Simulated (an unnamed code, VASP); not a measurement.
Two plane-wave programs on AlN

File INCAR:

```
PREC = Accurate ; ENCUT = 520
EDIFF = 1E-6 ; ISMEAR = 0
SIGMA = 0.05 ; LREAL = False
LASPH = True ; NELM = 60
ALGO = Normal ; ISIF = 2
LWAVE = False ; LCHARG = False
GGA = PS ; NBANDS = 26
```

The input KPOINTS:

```
regular mesh
0
Gamma
  8 8 8
```

POSCAR

```
AlN
1.0
   -3.1135599857      0.0000000000      0.0000000000
    0.0000000000      5.3928440876      0.0000000000
    1.5567799928     -2.6964220438     -4.9833504711
Al N
4 4
Direct
    1.0048976350      0.3325782749      0.9984898831
    0.5048976350      0.8325782749      0.9984898831
    0.2435922481      0.9159116082      0.4984898831
    0.7435922481      0.4159116082      0.4984898831
    0.8032050502      0.1415883918      0.6165101169
    0.3032050502      0.6415883918      0.6165101169
    0.0633050667      0.7249217251      0.1165101169
    0.5633050667      0.2249217251      0.1165101169
```

Input for the unnamed code:

```yaml
crystal:
  lattice:
    - [-3.1135599857, 0.0, 0.0]
    - [0.0, 5.3928440876, 0.0]
    - [1.5567799928, -2.6964220438, -4.9833504711]
  atoms:
    - { symbol: Al, position: [1.004897635, 0.3325782749, 0.9984898831] }
    - { symbol: Al, position: [0.504897635, 0.8325782749, 0.9984898831] }
    - { symbol: Al, position: [0.2435922481, 0.9159116082, 0.4984898831] }
    - { symbol: Al, position: [0.7435922481, 0.4159116082, 0.4984898831] }
    - { symbol: "N", position: [0.8032050502, 0.1415883918, 0.6165101169] }
    - { symbol: "N", position: [0.3032050502, 0.6415883918, 0.6165101169] }
    - { symbol: "N", position: [0.0633050667, 0.7249217251, 0.1165101169] }
    - { symbol: "N", position: [0.5633050667, 0.2249217251, 0.1165101169] }
basis:
  ecutwfc: 520.0
kpoints:
  mp_grid: { grid: [8, 8, 8] }
hamiltonian:
  xc: pbesol
  pseudopotentials: { kind: paw, paw: { folder: soft_1 } }
scf:
  occupations: { method: gaussian, width: 0.05 }
output:
  forces: true
  stress: true
  eigenvalues: true
```

Change from the starting cell: mode 4 frozen in at -0.018 Å and mode 15 at +0.000 Å (largest displacements).

Alike in both runs: task single point; functional PBEsol; k mesh 8 × 8 × 8; occupations gaussian, width 0.05 eV; no spin polarisation.

|  | VASP | unnamed code |
| --- | --- | --- |
| version | VASP 6.6.1 | unnamed code |
| potentials or method | VASP PAW PBE potentials, release 64 (Al, N) | scalar-relativistic, plane waves, PAW |
| plane-wave cutoff (eV) | 520 | 520 |
| valence electrons in the cell | 32 | 32 |

The unnamed code gave:

| Property | Result |
| --- | --- |
| gap on the k mesh at the Fermi level (eV) | 4.09 |
| least direct gap on the mesh (eV) | 4.09 |
| pressure (GPa) | 0.0 |
| traceless stress, the component that is largest in VASP (GPa) | -0.06 |
| rms of the force components (eV/Å) | 0.043 |

Q: Estimate VASP's values.

A: gap on the k mesh at the Fermi level (eV): 4.11; least direct gap on the mesh (eV): 4.11; pressure (GPa): 0.0; traceless stress, the component that is largest in VASP (GPa): -0.06; rms of the force components (eV/Å): 0.044.

VASP's potentials were made for PBE, not for PBEsol, and the unnamed code warns of the same on its side. Atom by atom the forces differ by 0.000 eV/Å (rms over components).

Run times:

- unnamed code: 15 s of wall time on 2 threads of an Arm Neoverse V1, started by `dft run input.yaml --threads 2 --pin off --max-ram 4096MiB --backend cpu --events-out ev --progress --plain --runs-dir out`.

Each run was timed once on a shared host, so it is rough. A run may also have computed things that aren't shown. The unnamed code was a development build.
